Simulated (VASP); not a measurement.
# MnO: single point with PBE

The system is MnO.

```
CELL_PARAMETERS angstrom
0.00000 2.22391 2.22391
2.22391 0.00000 2.22391
2.22391 2.22391 0.00000
ATOMIC_POSITIONS crystal
Mn 0.00000 0.00000 0.00000
O 0.50000 0.50000 0.50000
```

| Property | Result |
| --- | --- |
| Program | VASP 6.6.1 |
| Task | single point |
| Functional | PBE |
| Potentials or basis | VASP PAW PBE potentials, release 64 (Mn_pv, O) |
| Cutoff | 520 eV |
| k mesh | 10 × 10 × 10 |
| Occupations | fermi-dirac, width 0.05 eV |
| Spin | no spin polarisation |
| Dipole correction | no |
| Further INCAR settings | ALGO = Normal; EDIFF = 1e-07; NBANDS = 16 |

The pressure is -33.7 GPa.

Levels at points of the mesh, in eV from the Fermi level:
| k point | band 8 | band 9 | band 10 | band 11 | band 12 | band 13 |
| --- | --- | --- | --- | --- | --- | --- |
| (0.00, 0.00, 0.00) | -1.13 | -1.13 | -1.13 | -0.58 | -0.58 | 0.38 |
| (0.50, 0.00, 0.00) | -0.15 | -0.15 | 0.01 | 1.72 | 1.72 | 4.39 |
| (0.50, 0.50, 0.00) | -2.31 | -0.11 | 0.15 | 0.18 | 0.18 | 6.29 |

Run time: 19 s on 1 thread of Intel(R) Xeon(R) Platinum 8259CL CPU @ 2.50GHz (Skylake/Cascade Lake) (shared host), peak memory 0.14 GiB.

Caveat: an odd number of electrons without spin polarisation forces a metal; a magnetic or distorted state may lie lower; the run has no spin polarisation; semilocal functionals often make such compounds metallic where correlation or magnetic order opens a gap, which also shifts bond lengths. With open d or f shells a metallic result of PBE can be an artefact of self-interaction; +U or a hybrid may open a gap.
